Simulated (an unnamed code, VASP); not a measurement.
**Two plane-wave programs on GaSbH2**

INCAR

```
SYSTEM = GaSbH2
ALGO = Normal
DIPOL = 0.5 0.5 0.280
EDIFF = 1E-6
ENCUT = 400
GGA = PE
GGA_COMPAT = .FALSE.
IDIPOL = 3
ISIF = 2
ISMEAR = 0
IVDW = 12
LASPH = .TRUE.
LCHARG = .FALSE.
LDIPOL = .TRUE.
LREAL = .FALSE.
LWAVE = .FALSE.
NBANDS = 18
NELM = 120
NELMDL = -8
PREC = Accurate
SIGMA = 0.05
```

Contents of KPOINTS:

```
k-points
0
G
  6 6 1
  0 0 0
```

The input POSCAR:

```
GaSbH2
1.0
    4.3491655207      0.0000000000      0.0000000000
   -2.1745827604      3.7664878262      0.0000000000
    0.0000000000      0.0000000000     18.7051453226
Ga Sb H
1 1 2
Direct
    0.3333333333      0.6666666667      0.2515428371
    0.6666666667      0.3333333333      0.2138449037
    0.2372236527      0.6186127723      0.3269231656
   -0.2372236527      0.3813872277      0.3269231656
```

Input for the unnamed code:

```yaml
crystal:
  lattice:
    - [4.3491655207, 0.0, 0.0]
    - [-2.1745827604, 3.7664878262, 0.0]
    - [0.0, 0.0, 18.7051453226]
  atoms:
    - { symbol: Ga, position: [0.3333333333, 0.6666666667, 0.2515428371] }
    - { symbol: Sb, position: [0.6666666667, 0.3333333333, 0.2138449037] }
    - { symbol: H, position: [0.2372236527, 0.6186127723, 0.3269231656] }
    - { symbol: H, position: [-0.2372236527, 0.3813872277, 0.3269231656] }
basis:
  ecutwfc: 420
kpoints:
  mp_grid: { grid: [6, 6, 1] }
hamiltonian:
  xc: pbe
  pseudopotentials: { kind: paw, paw: { folder: soft_1 } }
  dispersion: d3bj
scf:
  occupations: { method: gaussian, width: 0.05 }
output:
  forces: true
  eigenvalues: true
efield:
  axis: 3
  dipole_correction: true
  ramp_width: 0.04
```

Alike in both runs: task single point; functional PBE; dispersion D3(BJ); k mesh 6 × 6 × 1; occupations gaussian, width 0.05 eV; no spin polarisation.

|  | VASP | unnamed code |
| --- | --- | --- |
| version | VASP 6.6.1 | unnamed code |
| potentials or method | VASP PAW PBE potentials, release 64 (Ga_d, Sb, H), cutoff 400 eV | scalar-relativistic, plane waves, PAW |
| valence electrons in the cell | 20 | 30 |

```tsv
	VASP	unnamed code	unnamed code less VASP
gap on the k mesh at the Fermi level (eV)	0.71	0.71	+0.003
least direct gap on the mesh (eV)	0.79	0.78	-0.003
rms of the force components (eV/Å)	1.032	1.047	+0.0147
```

Atom by atom the forces differ by 0.018 eV/Å (rms over components). VASP's potentials hold 20 valence electrons a cell and the unnamed code's 30, so a difference there can come from the potentials and not from the codes. The unnamed code's warnings: structure snapped to symmetry.

Neither program's run includes spin-orbit coupling.

Time and hardware:

- unnamed code: 9.9 s of wall time on 1 thread of an Arm Neoverse V1, started by `dft run input.yaml --threads 1 --pin off --max-ram 3072MiB --backend cpu --events-out ev --progress --plain --runs-dir out`.

Each run was timed once on a host shared with other jobs, which can slow it. A time includes anything else that the run computed. The unnamed code was a development build. These times show the scale of the cost.
